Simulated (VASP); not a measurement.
The system is LiNbO3.

```
CELL_PARAMETERS angstrom
5.24877 0.00000 0.00000
-2.62439 4.54558 0.00000
-2.62439 1.51519 4.59995
ATOMIC_POSITIONS crystal
Li 0.28500 0.71500 0.85500
Li 0.78500 0.21500 0.35500
Nb 0.00900 0.99100 0.02700
Nb 0.50900 0.49100 0.52700
O 0.13970 0.24660 0.24990
O 0.75340 0.64320 0.24990
O 0.35680 0.86030 0.24990
O 0.25340 0.36030 0.74990
O 0.85680 0.74660 0.74990
O 0.63970 0.14320 0.74990
```

- Program: VASP 6.6.1
- Task: relaxation of cell and atoms
- Functional: PBEsol
- Potentials or basis: VASP PAW PBE potentials, release 64 (Li_sv, Nb_sv, O)
- Cutoff: 600 eV
- k mesh: 4 × 4 × 4
- Occupations: fermi-dirac, width 0.1 eV
- Spin: no spin polarisation

At the start: pressure -2.1 GPa; volume 10.97 Å³/atom.

Q: Where does the relaxation end?

A: Over 17 steps the energy falls by 27.3 meV/atom and the volume is 10.47 Å³/atom (-4.6 %); space group R3c (No. 161, to 0.1 Å) before and after.

Step by step:
```
step  energy change (eV)  largest force (eV/Å)  pressure (GPa)  volume (Å³)
   1              0.0000                0.6252           -2.10       109.75
   2             -0.1146                0.4151            0.44       107.48
   3             -0.1471                0.3626            2.98       105.36
   4             -0.1791                0.4310           -2.88       106.98
   5             -0.1857                0.3403           -1.22       106.50
   6             -0.2255                0.1969           -0.40       105.98
   7             -0.2307                0.2356            0.15       105.73
   8             -0.2416                0.1855           -0.57       105.76
   9             -0.2492                0.1490           -1.88       105.81
  10             -0.2539                0.1389           -1.36       105.47
  11             -0.2596                0.1097            0.14       104.49
  12             -0.2610                0.1040            0.13       104.46
  13             -0.2645                0.0881            0.11       104.36
  14             -0.2672                0.1168            0.12       104.17
  15             -0.2696                0.0817            0.37       104.18
  16             -0.2716                0.0217            0.87       104.20
  17             -0.2732                0.0183           -0.05       104.75
```

Final structure:
```
Li Nb O
1.0
     5.12677    0.00000    0.00000
    -2.56339    4.43992    0.00000
    -2.56339    1.47997    4.60170
Li Nb O
2 2 6
Cartesian
  -2.5634 4.4399 4.0902
  2.5634 1.4800 1.7894
  -2.5634 4.4399 0.1858
  0.0000 2.9599 2.4866
  -0.6460 1.5287 1.0775
  1.5625 3.1161 1.0775
  -0.9165 4.2350 1.0775
  -1.6469 2.7550 3.3784
  0.6460 4.4887 3.3784
  1.0009 1.6361 3.3784
```

Caveat: the cutoff is under 1.25 times the usual one of these potentials, so pressure, stress and relaxed cells hold a basis-set (Pulay) error; the PAW data sets were made with another functional, which shifts forces and pressure a little.

A run of the PBEsol cell relaxation behind this (10 atoms in its input) took 33 min (wall time) on one MPI rank of Intel Xeon Platinum 8259CL (Skylake/Cascade Lake). Launch command: `mpirun -np 1 vasp_std > vasp.out`. The host was shared with other jobs, which can slow a run.
